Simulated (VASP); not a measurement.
# In3GaAs4 (Cm) in VASP: single point with r2SCAN

Aim: the single point of In3GaAs4 with r2SCAN.

Program: VASP 6.6.1. These are calculated values, not measurements. Logs are shortened: lines on timing, memory, paths and dates and some standing lists are left out, and cuts for length are marked.

## Step 1: The cell of the first run

It takes space group Cm (No. 8, monoclinic). The conventional cell has a = 14.065 Å, b = 4.240 Å, c = 7.352 Å, α = 90.00°, β = 99.95°, γ = 90.00°. Within 3.2 Å of Ga (site symmetry m) lie 4 As at 2.46 to 2.52 Å. In (site symmetry m) has 4 As at 2.63 to 2.67 Å within 3.5 Å. In (site symmetry m) has 4 As at 2.61 to 2.64 Å within 3.4 Å. Within 3.4 Å of In (site symmetry m) lie 4 As at 2.62 to 2.65 Å. Within 3.3 Å of As (site symmetry m) lie 2 Ga at 2.52 Å and 2 In at 2.65 to 2.67 Å. Within 3.3 Å of As (site symmetry m) lie 1 Ga at 2.48 Å and 3 In at 2.64 to 2.65 Å. Within 3.2 Å of As (site symmetry m) lie 1 Ga at 2.46 Å and 3 In at 2.62 to 2.63 Å. Within 3.4 Å of As (site symmetry m) lie 4 In at 2.61 to 2.63 Å.

## Step 2: Single point, r2SCAN

Contents of POSCAR:

```
In3GaAs4
1.0
    7.0322728956     -2.1201931441      0.0037735356
    7.0322728956      2.1201931441      0.0037735356
   -1.2747132199      0.0000000000      7.2411289911
Ga In As
1 3 4
Direct
    0.0001831336      0.0001831336     -0.0008318715
    0.4999822234      0.4999822234      0.4998718311
    0.2521196505      0.2521196505      0.7558070106
    0.7473556576      0.7473556576      0.2441561133
    0.5564115541      0.5564115541      0.1707803058
    0.0613991569      0.0613991569      0.7023865885
    0.8226838156      0.8226838156      0.9413344505
    0.3098648082      0.3098648082      0.4364955717
```

Contents of INCAR.step1:

```
SYSTEM = In3GaAs4
ALGO = Normal
EDIFF = 1E-4
ENCUT = 520
GGA = PE
ISMEAR = -1
LASPH = .True.
LCHARG = .False.
LREAL = .False.
LWAVE = .True.
NBANDS = 46
NELM = 100
PREC = Accurate
SIGMA = 0.02
```

Contents of INCAR.step2:

```
SYSTEM = In3GaAs4
ALGO = Normal
EDIFF = 1E-6
ENCUT = 520
ISIF = 2
ISMEAR = -1
ISTART = 1
LASPH = .True.
LCHARG = .False.
LMIXTAU = .True.
LREAL = .False.
LWAVE = .False.
METAGGA = R2SCAN
NBANDS = 46
NELM = 100
PREC = Accurate
SIGMA = 0.02
```

Contents of KPOINTS:

```
k-points
0
Gamma
  6 6 4
  0 0 0
```

Potentials or basis: VASP PAW PBE potentials, release 64 (Ga_d, In_d, As).

Command:

```bash
cat potpaw_PBE.64/Ga_d/POTCAR potpaw_PBE.64/In_d/POTCAR potpaw_PBE.64/As/POTCAR > POTCAR
cp INCAR.step1 INCAR
mpirun -np 1 vasp_std > vasp.out
cp INCAR.step2 INCAR
mpirun -np 1 vasp_std > vasp.out
```

OUTCAR:

```text
SYSTEM = In3GaAs4
   EDIFF = 1E-6
   ENCUT = 520
   ISIF = 2
   ISMEAR = -1
   ISTART = 1
   LASPH = .True.
   LREAL = .False.
   METAGGA = R2SCAN
   NELM = 100
   PREC = Accurate

 ion  position               nearest neighbor table
   1  0.000  0.000  0.999-   7 2.46   6 2.48   5 2.52   5 2.52
   2  0.500  0.500  0.500-   8 2.63   6 2.65   6 2.65   5 2.67
   3  0.252  0.252  0.756-   8 2.61   7 2.62   7 2.62   6 2.64
   4  0.747  0.747  0.244-   8 2.62   8 2.62   7 2.63   5 2.65
   5  0.556  0.556  0.171-   1 2.52   1 2.52   4 2.65   2 2.67
   6  0.061  0.061  0.702-   1 2.48   3 2.64   2 2.65   2 2.65
   7  0.823  0.823  0.941-   1 2.46   3 2.62   3 2.62   4 2.63
   8  0.310  0.310  0.436-   3 2.61   4 2.62   4 2.62   2 2.63

  LATTYP: Found a base centered monoclinic cell.
 ALAT       =    14.0645478161
 B/A-ratio  =     0.3014946761
 C/A-ratio  =     0.5227663188
 COS(beta)  =    -0.1728435617

  Lattice vectors:

 A1 = (   7.0322728956,  -2.1201931441,   0.0037735356)
 A2 = (   7.0322728956,   2.1201931441,   0.0037735356)
 A3 = (  -1.2747132199,   0.0000000000,   7.2411289911)

Analysis of symmetry for initial positions (statically):
=====================================================================
 Subroutine PRICEL returns:
 Original cell was already a primitive cell.

 Routine SETGRP: Setting up the symmetry group for a
 base centered monoclinic supercell.

 Subroutine GETGRP returns: Found  2 space group operations
 (whereof  2 operations were pure point group operations)
 out of a pool of  4 trial point group operations.

The static configuration has the point symmetry C_1h.

Analysis of symmetry for dynamics (positions and initial velocities):
=====================================================================
 Subroutine PRICEL returns:
 Original cell was already a primitive cell.

 Routine SETGRP: Setting up the symmetry group for a
 base centered monoclinic supercell.

 Subroutine GETGRP returns: Found  2 space group operations
 (whereof  2 operations were pure point group operations)
 out of a pool of  4 trial point group operations.

The dynamic configuration has the point symmetry C_1h.

 Subroutine INISYM returns: Found  2 space group operations
 (whereof  2 operations are pure point group operations),
 and found     1 'primitive' translations

[... 111 lines left out ...]
   NFREE  =      0    steps in history (QN), initial steepest desc. (CG)
   ISIF   =      2    stress and relaxation
   ISYM   =      2    0-nonsym 1-usesym 2-fastsym
   POTIM  = 0.5000    time-step for ionic-motion
   TEBEG  =    0.0;   TEEND  =   0.0 temperature during run
   PSTRESS=    0.0 pullay stress
   NELECT =      72.0000    total number of electrons
   NUPDOWN=      -1.0000    fix difference up-down
   EMIN   =  10.00;   EMAX   =-10.00  energy-range for DOS
   EFERMI =   0.00;   METHOD = LEGACY
   ISMEAR =    -1;   SIGMA  =   0.02  broadening in eV -4-tet -1-fermi 0-gaus
   EFERMI_NEDOS =   21; number of points for ismear=-14 and -15
   IALGO  =     38    algorithm
   IMIX   =      4    mixing-type and parameters
     AMIX     =   0.40;   BMIX     =  1.00
     AMIX_MAG =   1.60;   BMIX_MAG =  1.00
  volume/ion in A,a.u.               =      26.99       182.16
  Fermi-wavevector in a.u.,A,eV,Ry     =   1.135193  2.145203 17.533311  1.288662
  Thomas-Fermi vector in A             =   2.271897
   LORBIT       =      0    0 simple, 1 ext, 2 COOP (PROOUT), +10 PAW based schemes
   METAGGA = R2SCAN    functional components
   LHFCALC =     F    Hartree Fock is set to
   AEXX    =    0.0000 exact exchange contribution
   IVDW    =     0    specifies the selected vdW correction
   LEPSILON=     F    determine dielectric tensor
   LRPA    =     F    only Hartree local field effects (RPA)
 non-spin polarized calculation
  energy-cutoff  :      520.00
  volume of cell :      215.95
 maximum number of plane-waves:      5839
 NGX is ok and might be reduce to    56
   NGX = 27   NGY = 27   NGZ = 27

 number of electron      71.9999993 magnetization

 Free energy of the ion-electron system (eV)
  ---------------------------------------------------
  ext. energy  EPLUGINS =         0.00000000
  ---------------------------------------------------
  free energy    TOTEN  =      -141.09982543 eV

  energy without entropy =     -141.09970287  energy(sigma->0) =     -141.09976415

 E-fermi :   4.0223     XC(G=0):  -9.6848

 val. band max:        3.9600579614   @ k =   0.0000   0.0000   0.0000
 cond. band min:       4.0802970477   @ k =   0.0000   0.0000   0.0000
 fundamental gap:      0.1202390863
 Fermi energy:         4.0222593951

 k-point     1 :       0.0000    0.0000    0.0000
  band No.  band energies     occupation
      1     -11.3412      2.00000
      2     -11.3326      2.00000
      3     -11.2848      2.00000
      4     -11.2454      2.00000
      5     -11.2272      2.00000
      6     -11.0454      2.00000
[... 1165 lines left out ...]
     45       9.3242      0.00000
     46       9.8242      0.00000

 [... further k-points ...]

------------------------ aborting loop because EDIFF is reached ----------------------------------------

  FORCE on cell =-STRESS in cart. coord.  units (eV):
  Direction    XX          YY          ZZ          XY          YZ          ZX
  --------------------------------------------------------------------------------------
  -------------------------------------------------------------------------------------
  Total        0.0097882      0.0116620      0.0160017      0.0000000      0.0000000      0.0012609
  in kB        0.0726212      0.0865239      0.1187213      0.0000000      0.0000000      0.0093550
  external PRESSURE =       0.0926221 kB  Pullay stress =       0.0000000 kB

 VOLUME and BASIS-vectors are now :
 -----------------------------------------------------------------------------
  energy-cutoff  :      520.00
  volume of cell :      215.95
      direct lattice vectors                 reciprocal lattice vectors
     7.032272896 -2.120193144  0.003773536     0.071094052 -0.235827571  0.012515248
     7.032272896  2.120193144  0.003773536     0.071094052  0.235827571  0.012515248
    -1.274713220  0.000000000  7.241128991    -0.000074098  0.000000000  0.138086968

 POSITION                                       TOTAL-FORCE (eV/Angst)
 -----------------------------------------------------------------------------------
     -1.27108      0.00000      7.23511         0.001541      0.000000      0.003459
      6.39483      0.00000      3.62341        -0.002374      0.000000     -0.001589
      2.58251      0.00000      5.47480         0.001468      0.000000     -0.001537
     10.19999      0.00000      1.77361         0.000385      0.000000      0.001817
      7.60798      0.00000      1.24084         0.001926      0.000000      0.001460
     -0.03179      0.00000      5.08654         0.002281      0.000000     -0.002789
     10.37074      0.00000      6.82253        -0.004398      0.000000     -0.000414
      3.80170      0.00000      3.16306        -0.000830      0.000000     -0.000406
 -----------------------------------------------------------------------------------
    total drift:                                0.000610     -0.000000     -0.000278

  FREE ENERGIE OF THE ION-ELECTRON SYSTEM (eV)
  ---------------------------------------------------
  free  energy   TOTEN  =      -141.0998254317 eV

  energy  without entropy=     -141.0997028735  energy(sigma->0) =     -141.09976415
```

OUTCAR.step1:

```text
SYSTEM = In3GaAs4
   EDIFF = 1E-4
   ENCUT = 520
   GGA = PE
   ISMEAR = -1
   LASPH = .True.
   LREAL = .False.
   NELM = 100
[... 1421 lines left out ...]
     -0.03179      0.00000      5.08654         0.014762      0.000000     -0.020042
     10.37074      0.00000      6.82253        -0.020563      0.000000     -0.000052
      3.80170      0.00000      3.16306         0.006474      0.000000      0.003398
 -----------------------------------------------------------------------------------
    total drift:                               -0.000633     -0.000000     -0.000980

  FREE ENERGIE OF THE ION-ELECTRON SYSTEM (eV)
  ---------------------------------------------------
  free  energy   TOTEN  =       -31.2501446486 eV

  energy  without entropy=      -31.2496777412  energy(sigma->0) =      -31.24991119
```

OSZICAR.step1:

```text
N       E                     dE             d eps       ncg     rms          rms(c)
DAV:   1     0.686995201006E+03    0.68700E+03   -0.32368E+04  4460   0.185E+03
DAV:   2     0.728335943360E+02   -0.61416E+03   -0.59695E+03  4394   0.491E+02
DAV:   3    -0.259011934260E+02   -0.98735E+02   -0.95873E+02  5028   0.193E+02
DAV:   4    -0.320015510318E+02   -0.61004E+01   -0.60610E+01  5402   0.468E+01
DAV:   5    -0.322161545532E+02   -0.21460E+00   -0.21445E+00  5720   0.939E+00    0.911E+00
DAV:   6    -0.313166468436E+02    0.89951E+00   -0.16821E+00  6060   0.132E+01    0.464E+00
DAV:   7    -0.312475908752E+02    0.69056E-01   -0.88494E-01  6498   0.448E+00    0.127E+00
DAV:   8    -0.312482255054E+02   -0.63463E-03   -0.11704E-01  5788   0.314E+00    0.687E-01
DAV:   9    -0.312487388192E+02   -0.51331E-03   -0.11473E-02  6096   0.122E+00    0.377E-01
DAV:  10    -0.312499143371E+02   -0.11755E-02   -0.24524E-03  5236   0.241E-01    0.110E-01
DAV:  11    -0.312501439509E+02   -0.22961E-03   -0.39965E-04  4094   0.173E-01    0.311E-02
DAV:  12    -0.312501446486E+02   -0.69770E-06   -0.49023E-05  2934   0.610E-02
   1 F= -.31250145E+02 E0= -.31249911E+02  d E =-.466907E-03
```

It took 31 min on 1 thread of Intel Xeon 6975P-C (Granite Rapids), shared host; peak memory 0.73 GiB.

Results:

```
Free energy            : -141.0998 eV
Pressure               : 0.0 GPa
Largest force          : 0.004 eV/Å
Band gap on the k mesh : 0.12 eV
```

Forces in eV/Å, atoms in the order of the input:
```
Ga   0.002  0.000  0.003
In  -0.002  0.000 -0.002
In   0.001  0.000 -0.002
In   0.000  0.000  0.002
As   0.002  0.000  0.001
As   0.002  0.000 -0.003
As  -0.004  0.000  0.000
As  -0.001  0.000  0.000
```

Caveat: semilocal functionals underestimate gaps, and a narrow one can read as zero; the PAW data sets were made with another functional, which shifts forces and pressure a little; spin-orbit coupling is left out, which moves the levels of the heavy elements.
